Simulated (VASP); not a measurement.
Zn2CdH6, 9 atoms in the cell. The structure is cubic, space group Fm-3m (No. 225). The conventional cell has a = 7.146 Å, b = 7.146 Å, c = 7.146 Å, α = 90.00°, β = 90.00°, γ = 90.00°. Within 3.3 Å of Zn (site symmetry -43m) lie 12 H at 2.53 Å and 4 Cd at 3.09 Å. Within 2.3 Å of Cd (site symmetry m-3m) lie 6 H at 1.72 Å. H (site symmetry 4mm) has 1 Cd at 1.72 Å within 2.3 Å. The cell was generated, and may not be a known phase.

| Item | Value |
| --- | --- |
| Program | VASP 6.6.1 |
| Task | relaxation of cell and atoms |
| Functional | PBE |
| Potentials or basis | VASP PAW PBE potentials, release 64 (Zn, Cd, H) |
| Cutoff | 500 eV |
| k mesh | 4 × 4 × 4 |
| Occupations | gaussian, width 0.1 eV |
| Spin | no spin polarisation |
| Dipole correction | no |
| Further INCAR settings | ALGO = Normal; EDIFF = 1e-07; IBRION = 2; EDIFFG = -0.04; NSW = 90; ISIF = 3 |

Potentials or basis: VASP PAW PBE potentials, release 64 (Zn, Cd, H).

Run with:

```sh
$ cat potpaw_PBE.64/Zn/POTCAR potpaw_PBE.64/Cd/POTCAR potpaw_PBE.64/H/POTCAR > POTCAR
$ mpirun -np 1 vasp_std > vasp.out
```

Hardware: 1 thread of Intel(R) Xeon(R) Processor (Emerald Rapids), on a shared host.

Q: Estimate the wall time of this run.

A: It took 7.9 min on 1 thread of Intel(R) Xeon(R) Processor (Emerald Rapids), with other jobs on the host, peak memory 0.26 GiB. Counts: scf iterations 119, k points 8, ion steps 11.
